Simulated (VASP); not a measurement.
# Al4VN5 (P1) in VASP: relaxation of cell and atoms with PBE

Aim: the relaxation of cell and atoms of Al4VN5 with PBE.

All numbers are computed with VASP 6.6.1; they aren't measurements. Logs are shortened: lines on timing, memory, paths and dates and some standing lists are left out, and cuts for length are marked.

## 1. The cell of the first run

The typed cell holds 20 atoms: a = 4.642 Å, b = 4.642 Å, c = 7.091 Å, α = 83.74°, β = 70.89°, γ = 70.53°.

## 2. Relaxation of cell and atoms, PBE

INCAR

```
PREC = Accurate ; ENCUT = 600
EDIFF = 1E-6 ; ISMEAR = 0
SIGMA = 0.1 ; LREAL = Auto
LASPH = True ; NELM = 80
ALGO = Normal ; ISIF = 3
LWAVE = False ; LCHARG = False
GGA = PE ; IBRION = 2
NSW = 70 ; EDIFFG = -0.04
ISYM = 0
```

KPOINTS

```
Automatic mesh
0
Gamma
  3 3 2
  0 0 0.5
```

POSCAR

```
Al4VN5
1.0
    1.8951200000      1.8951200000      3.7902400000
   -1.8951200000     -1.8951200000      3.7902400000
    5.6853600000     -3.7902400000      1.8951200000
N Al V
10 8 2
Direct
    0.9448647946      0.7441948002      0.6054622294
    0.8556325681      0.2496340419      0.7976941892
    0.3543889925      0.7452860014      0.7982130364
    0.7588317974      0.7431195649      0.9990117622
    0.1509746390      0.7404997921      0.1992447294
    0.0541542130      0.2511458736      0.3971917875
    0.5592468027      0.7425186572      0.3998018302
    0.4427969820      0.2555381605      0.6019353440
    0.2443701408      0.2491570806      0.9935656017
    0.6505317255      0.2552484038      0.2015054490
    0.2019603356      0.0005727819      0.6006652415
    0.0980656766      0.5017694595      0.7993981851
    0.9973160949      0.9913071026      0.9970728187
    0.3899896211      0.0048352337      0.2025062844
    0.3026816166      0.4955466146      0.4004107813
    0.7947378896      0.9981642406      0.3970001877
    0.7012466964      0.4949509944      0.6000440949
    0.4978389112      0.5074214533      0.9953899020
    0.5991938272      0.9981346585      0.7989530953
    0.8946646398      0.5037169920      0.1978333946
```

Potentials or basis: VASP PAW PBE potentials, release 64 (N, Al, V_sv).

Started as:

```
$ cat potpaw_PBE.64/N/POTCAR potpaw_PBE.64/Al/POTCAR potpaw_PBE.64/V_sv/POTCAR > POTCAR
$ mpirun -np 1 vasp_std > vasp.out
```

OUTCAR:

```text
PREC = Accurate
   ENCUT = 600
   EDIFF = 1E-6
   ISMEAR = 0
   LREAL = Auto
   LASPH = True
   NELM = 80
   ISIF = 3
   GGA = PE
   IBRION = 2
   NSW = 70
   EDIFFG = -0.04
   ISYM = 0

 ion  position               nearest neighbor table
   1  0.945  0.744  0.605-  12 1.85  19 1.87  17 1.88  15 1.93  11 1.94  16 1.95
   2  0.856  0.250  0.798-  11 1.88  12 1.88  17 1.88  13 1.89  18 1.92  19 1.92
   3  0.354  0.745  0.798-  18 1.84  17 1.88  19 1.89  12 1.89  11 1.90  13 1.90
   4  0.759  0.743  0.999-  13 1.84  20 1.84  12 1.86  18 1.89  19 1.92  14 1.97
   5  0.151  0.740  0.199-  20 1.87  18 1.87  15 1.90  16 1.91  14 1.92  13 1.92
   6  0.054  0.251  0.397-  14 1.84  15 1.87  17 1.90  11 1.91  20 1.91  16 1.94
   7  0.559  0.743  0.400-  20 1.85  16 1.86  17 1.88  15 1.91  11 1.93  14 1.94
   8  0.443  0.256  0.602-  15 1.87  12 1.87  11 1.88  17 1.88  19 1.90  16 1.93
   9  0.244  0.249  0.994-  12 1.86  19 1.89  13 1.91  20 1.92  14 1.93  18 1.94
  10  0.651  0.255  0.202-  20 1.86  15 1.87  16 1.87  13 1.93  14 1.93  18 1.94
  11  0.202  0.001  0.601-   2 1.88   8 1.88   3 1.90   6 1.91   7 1.93   1 1.94  16 2.65  19 2.66
                            13 2.66  15 2.66  17 2.67  14 2.67  12 2.67  12 2.68  19 2.69  17 2.69
  12  0.098  0.502  0.799-   1 1.85   4 1.86   9 1.86   8 1.87   2 1.88   3 1.89  13 2.63  18 2.67
                            19 2.67  18 2.67  20 2.67  17 2.67  15 2.67  11 2.67  11 2.68  17 2.68
  13  0.997  0.991  0.997-   4 1.84   2 1.89   3 1.90   9 1.91   5 1.92  10 1.93  12 2.63  20 2.64
                            18 2.64  19 2.65  11 2.66  16 2.68  19 2.69  14 2.70  14 2.70  12 2.72
  14  0.390  0.005  0.203-   6 1.84   5 1.92   9 1.93  10 1.93   7 1.94   4 1.97  15 2.65  16 2.66
                            16 2.66  11 2.67  20 2.67  18 2.69  20 2.69  15 2.70  13 2.70  13 2.70
  15  0.303  0.496  0.400-   8 1.87  10 1.87   6 1.87   5 1.90   7 1.91   1 1.93  16 2.65  14 2.65
                            11 2.66  20 2.66  17 2.67  12 2.67  17 2.69  14 2.70  11 2.70  16 2.71
  16  0.795  0.998  0.397-   7 1.86  10 1.87   5 1.91   8 1.93   6 1.94   1 1.95  15 2.65  11 2.65
                            20 2.65  14 2.66  14 2.66  13 2.68  17 2.69  17 2.69  19 2.69  20 2.70
  17  0.701  0.495  0.600-   7 1.88   1 1.88   2 1.88   3 1.88   8 1.88   6 1.90  18 2.65  19 2.67
                            11 2.67  15 2.67  12 2.67  12 2.68  19 2.69  15 2.69  16 2.69  11 2.69
  18  0.498  0.507  0.995-   3 1.84   5 1.87   4 1.89   2 1.92  10 1.94   9 1.94  19 2.64  13 2.64
                            17 2.65  12 2.67  12 2.67  20 2.68  14 2.69  20 2.70  19 2.70  15 2.71
  19  0.599  0.998  0.799-   1 1.87   9 1.89   3 1.89   8 1.90   2 1.92   4 1.92  18 2.64  13 2.65
                            11 2.66  17 2.67  12 2.67  17 2.69  12 2.69  11 2.69  16 2.69  13 2.69
  20  0.895  0.504  0.198-   4 1.84   7 1.85  10 1.86   5 1.87   6 1.91   9 1.92  13 2.64  16 2.65
                            15 2.66  12 2.67  14 2.67  18 2.68  14 2.69  17 2.70  16 2.70  18 2.70

IMPORTANT INFORMATION: All symmetrisations will be switched off!
NOSYMM: (Re-)initialisation of all symmetry stuff for point group C_1.

----------------------------------------------------------------------------------------

                                     Primitive cell

  volume of cell :     136.1257

  direct lattice vectors                    reciprocal lattice vectors
     1.895120000  1.895120000  3.790240000     0.079150661  0.184684875  0.131917768
    -1.895120000 -1.895120000  3.790240000    -0.131917768 -0.131917768  0.131917768
     5.685360000 -3.790240000  1.895120000     0.105534214 -0.105534214  0.000000000

  length of vectors
     4.642077001  4.642077001  7.090889747     0.240365612  0.228488276  0.149247917

  position of ions in fractional coordinates (direct lattice)
     0.944864795  0.744194800  0.605462229
     0.855632568  0.249634042  0.797694189
     0.354388992  0.745286001  0.798213036
     0.758831797  0.743119565  0.999011762
     0.150974639  0.740499792  0.199244729
     0.054154213  0.251145874  0.397191787
[... 12 lines left out ...]
     0.599193827  0.998134658  0.798953095
     0.894664640  0.503716992  0.197833395

  ion indices of the primitive-cell ions
   primitive index   ion index
                 1           1
                 2           2
                 3           3
                 4           4
                 5           5
                 6           6
[... 12 lines left out ...]
                19          19
                20          20

----------------------------------------------------------------------------------------

 KPOINTS: Automatic mesh

Automatic generation of k-mesh.
 Grid dimensions read from file:
 generate k-points for:    3    3    2

 Generating k-lattice:

  Cartesian coordinates                     Fractional coordinates (reciprocal lattice)
     0.026383554  0.061561625  0.043972589     0.333333333  0.000000000  0.000000000
    -0.043972589 -0.043972589  0.043972589     0.000000000  0.333333333  0.000000000
     0.052767107 -0.052767107  0.000000000     0.000000000  0.000000000  0.500000000

  Length of vectors
     0.080121871  0.076162759  0.074623959

  Shift w.r.t. Gamma in fractional coordinates (k-lattice)
     0.000000000  0.000000000  0.500000000
[... 40 lines left out ...]
   number of dos      NEDOS =    301   number of ions     NIONS =     20
   total plane-waves  NPLWV =  96000
   dimension x,y,z NGX =    40 NGY =   40 NGZ =   60
   dimension x,y,z NGXF=    80 NGYF=   80 NGZF=  120
   ions per type =              10   8   2
   NGX,Y,Z   is equivalent  to a cutoff of  14.33, 14.33, 14.07 a.u.
   NGXF,Y,Z  is equivalent  to a cutoff of  28.65, 28.65, 28.13 a.u.
 SYSTEM =  unknown system
   PREC   = accura    normal or accurate (medium, high low for compatibility)
   ISTART =      0    job   : 0-new  1-cont  2-samecut
   ICHARG =      2    charge: 1-file 2-atom 10-const
   ISPIN  =      1    spin polarized calculation?
   LNONCOLLINEAR =      F non collinear calculations
   LSORBIT =      F    spin-orbit coupling
   LASPH  =      T    aspherical Exc in radial PAW
   ENCUT  =  600.0 eV  44.10 Ry    6.64 a.u.   9.27  9.27 14.16*2*pi/ulx,y,z
   NELM   =     80;   NELMIN=  2; NELMDL= -5     # of ELM steps
   EDIFF  = 0.1E-05   stopping-criterion for ELM
   LREAL  =      T    real-space projection
   EDIFFG = -.4E-01   stopping-criterion for IOM
   NSW    =     70    number of steps for IOM
   IBRION =      2    ionic relax: 0-MD 1-quasi-New 2-CG
   NFREE  =      1    steps in history (QN), initial steepest desc. (CG)
   ISIF   =      3    stress and relaxation
   ISYM   =      0    0-nonsym 1-usesym 2-fastsym
   POTIM  = 0.5000    time-step for ionic-motion
   TEBEG  =    0.0;   TEEND  =   0.0 temperature during run
   PSTRESS=    0.0 pullay stress
   NELECT =     100.0000    total number of electrons
   NUPDOWN=      -1.0000    fix difference up-down
   EMIN   =  10.00;   EMAX   =-10.00  energy-range for DOS
   EFERMI =   0.00;   METHOD = LEGACY
   ISMEAR =     0;   SIGMA  =   0.10  broadening in eV -4-tet -1-fermi 0-gaus
   EFERMI_NEDOS =   21; number of points for ismear=-14 and -15
   IALGO  =     38    algorithm
   IMIX   =      4    mixing-type and parameters
     AMIX     =   0.40;   BMIX     =  1.00
     AMIX_MAG =   1.60;   BMIX_MAG =  1.00
  volume/ion in A,a.u.               =       6.81        45.93
  Fermi-wavevector in a.u.,A,eV,Ry     =   1.477162  2.791431 29.688014  2.182007
  Thomas-Fermi vector in A             =   2.591600
   LORBIT       =      0    0 simple, 1 ext, 2 COOP (PROOUT), +10 PAW based schemes
   GGA     = PE    functional components
   LHFCALC =     F    Hartree Fock is set to
   AEXX    =    0.0000 exact exchange contribution
   IVDW    =     0    specifies the selected vdW correction
   LEPSILON=     F    determine dielectric tensor
   LRPA    =     F    only Hartree local field effects (RPA)
 conjugate gradient relaxation of ions
 non-spin polarized calculation
 Gauss-broadening in eV      SIGMA  =   0.10
  energy-cutoff  :      600.00
  volume of cell :      136.13
 maximum number of plane-waves:      4550
 NGX is ok and might be reduce to    40
   NGX = 19   NGY = 19   NGZ = 29

--------------------------------------- Ionic step        1  -------------------------------------------

 number of electron     100.0000000 magnetization

 number of electron      99.9999999 magnetization

 Free energy of the ion-electron system (eV)
  ---------------------------------------------------
  ext. energy  EPLUGINS =         0.00000000
  ---------------------------------------------------
  free energy    TOTEN  =      -142.93269689 eV

  energy without entropy =     -142.89325482  energy(sigma->0) =     -142.91297586

------------------------ aborting loop because EDIFF is reached ----------------------------------------

  FORCE on cell =-STRESS in cart. coord.  units (eV):
  Direction    XX          YY          ZZ          XY          YZ          ZX
  --------------------------------------------------------------------------------------
  -------------------------------------------------------------------------------------
  Total       79.1748346     79.6611560     86.7378022     -0.1282594      0.0627001      0.1948268
  in kB      931.8748835    937.5988069   1020.8897784     -1.5095926      0.7379694      2.2930791
  external PRESSURE =     963.4544896 kB  Pullay stress =       0.0000000 kB
[... 41 lines left out ...]
--------------------------------------- Ionic step        2  -------------------------------------------

 number of electron     100.0000015 magnetization

 E-fermi :   7.3025     XC(G=0): -10.9968

 val. band max:        7.2913504370   @ k =   0.3333   0.0000   0.2500
 cond. band min:       7.3044483696   @ k =   0.0000   0.0000   0.2500
 fundamental gap:      0.0130979326
 Fermi energy:         7.3025280639

 k-point     1 :       0.0000    0.0000    0.2500
  band No.  band energies     occupation
      1     -57.8836      2.00000
      2     -57.8459      2.00000
      3     -31.7934      2.00000
      4     -31.7442      2.00000
      5     -31.7027      2.00000
      6     -31.6910      2.00000
[... 666 lines left out ...]
  FREE ENERGIE OF THE ION-ELECTRON SYSTEM (eV)
  ---------------------------------------------------
  free  energy   TOTEN  =      -152.4548015056 eV

  energy  without entropy=     -152.3992469027  energy(sigma->0) =     -152.42702420

[... ionic steps 4 to 9 ...]

--------------------------------------- Ionic step       10  -------------------------------------------

 number of electron     100.0000002 magnetization

------------------------ aborting loop because EDIFF is reached ----------------------------------------
[... 103 lines left out ...]
--------------------------------------- Ionic step       12  -------------------------------------------

 number of electron     100.0000003 magnetization

 Free energy of the ion-electron system (eV)
  ---------------------------------------------------
  ext. energy  EPLUGINS =         0.00000000
  ---------------------------------------------------
  free energy    TOTEN  =      -152.61692053 eV

  energy without entropy =     -152.56820030  energy(sigma->0) =     -152.59256041

 E-fermi :  11.5232     XC(G=0): -12.4367

 val. band max:       11.4979129216   @ k =   0.3333   0.0000   0.2500
 cond. band min:      11.5510500818   @ k =   0.0000   0.0000   0.2500
 fundamental gap:      0.0531371602
 Fermi energy:        11.5231809264

 k-point     1 :       0.0000    0.0000    0.2500
  band No.  band energies     occupation
      1     -53.5296      2.00000
      2     -53.5290      2.00000
      3     -27.5103      2.00000
      4     -27.5024      2.00000
      5     -27.5002      2.00000
      6     -27.4910      2.00000
[... 612 lines left out ...]
  FREE ENERGIE OF THE ION-ELECTRON SYSTEM (eV)
  ---------------------------------------------------
  free  energy   TOTEN  =      -152.6169205291 eV

  energy  without entropy=     -152.5682002982  energy(sigma->0) =     -152.59256041

 reached required accuracy - stopping structural energy minimisation
```

Wall time 27 min (1 thread of AMD EPYC 7R13 (Zen 3), shared host); peak memory 0.33 GiB.

Results:

```yaml
Free_energy: -152.6169 eV
Relaxed_volume: 8.58 Å³/atom
Relaxed_cell: a = 5.042 Å, b = 5.044 Å, c = 7.627 Å, α = 83.39°, β = 70.68°, γ = 69.58°
Space_group_after_relaxing_to_0.1_Å: C2/c (No. 15)
Energy_gained_by_relaxing: 484.2 meV/atom
Ionic_steps: 12
Pressure_after_relaxing: -0.1 GPa
Largest_force_after_relaxing: 0.025 eV/Å
Band_gap_on_the_k_mesh: zero (bands 50 and 51 overlap by 0.32 eV)
```

Forces on the atoms (eV/Å):
```
N   -0.021 -0.007 -0.008
N   -0.008  0.002 -0.006
N   -0.006  0.011  0.010
N    0.004  0.009  0.008
N    0.007  0.000 -0.008
N    0.006 -0.022 -0.002
N    0.022 -0.011  0.006
N    0.000  0.007  0.007
N   -0.004  0.002  0.000
N    0.013  0.001  0.011
Al   0.002 -0.017 -0.004
Al   0.001 -0.004 -0.007
Al   0.011 -0.006  0.006
Al   0.005  0.006  0.000
Al  -0.007  0.011 -0.010
Al  -0.001 -0.014  0.007
Al  -0.017  0.001 -0.003
Al  -0.011  0.015 -0.003
V    0.005 -0.003  0.000
V   -0.001  0.019 -0.003
```

The path:
```
step  energy change (eV)  largest force (eV/Å)  pressure (GPa)  volume (Å³)
   1              0.0000                3.9786           96.35       136.13
   2              1.5815                1.2512          -42.21       233.71
   3             -9.5221                0.8831           -3.88       174.07
   4             -9.5632                0.8445           -0.83       171.93
   5             -9.5675                0.8273            0.50       171.04
   6             -9.6533                0.5233           -0.95       171.97
   7             -9.6543                0.4666           -0.81       171.88
   8             -9.6775                0.1491            0.45       171.13
   9             -9.6786                0.1383            0.80       170.92
  10             -9.6831                0.0847           -0.31       171.70
  11             -9.6831                0.0875           -0.25       171.65
  12             -9.6842                0.0255           -0.05       171.52
```

Final structure:
```cif
data_structure
_symmetry_space_group_name_H-M 'P 1'
_symmetry_Int_Tables_number 1
_cell_length_a 5.0416
_cell_length_b 5.0439
_cell_length_c 7.6270
_cell_angle_alpha 83.392
_cell_angle_beta 70.682
_cell_angle_gamma 69.578
_cell_volume 171.52
loop_
_atom_site_label
_atom_site_type_symbol
_atom_site_fract_x
_atom_site_fract_y
_atom_site_fract_z
_atom_site_occupancy
N1 N 0.95281 0.74600 0.59578 1
N2 N 0.85793 0.25687 0.79979 1
N3 N 0.34084 0.74037 0.79978 1
N4 N 0.74934 0.74877 0.99920 1
N5 N 0.15821 0.75705 0.19860 1
N6 N 0.04931 0.24633 0.40249 1
N7 N 0.54693 0.75097 0.40242 1
N8 N 0.45032 0.25065 0.59566 1
N9 N 0.24953 0.24875 0.99915 1
N10 N 0.64126 0.24051 0.19845 1
Al1 Al 0.19916 0.99849 0.60101 1
Al2 Al 0.10367 0.49847 0.79169 1
Al3 Al 0.99910 0.99890 0.99961 1
Al4 Al 0.39557 0.99905 0.20655 1
Al5 Al 0.30079 0.49867 0.39726 1
Al6 Al 0.79891 0.99844 0.40088 1
Al7 Al 0.70104 0.49821 0.59744 1
Al8 Al 0.49974 0.49876 0.99878 1
V1 V 0.59300 0.99834 0.81283 1
V2 V 0.90603 0.49916 0.18552 1
```

Caveat: the k points lie up to 0.47 Å⁻¹ apart in the final cell; the volume moved by over 15 % at a fixed basis, so the end points are rough; the run has no spin polarisation. With open d or f shells a metallic result of PBE can be an artefact of self-interaction; +U or a hybrid may open a gap.

The gap in the log of VASP goes by the Fermi energy; the results here count the filled bands.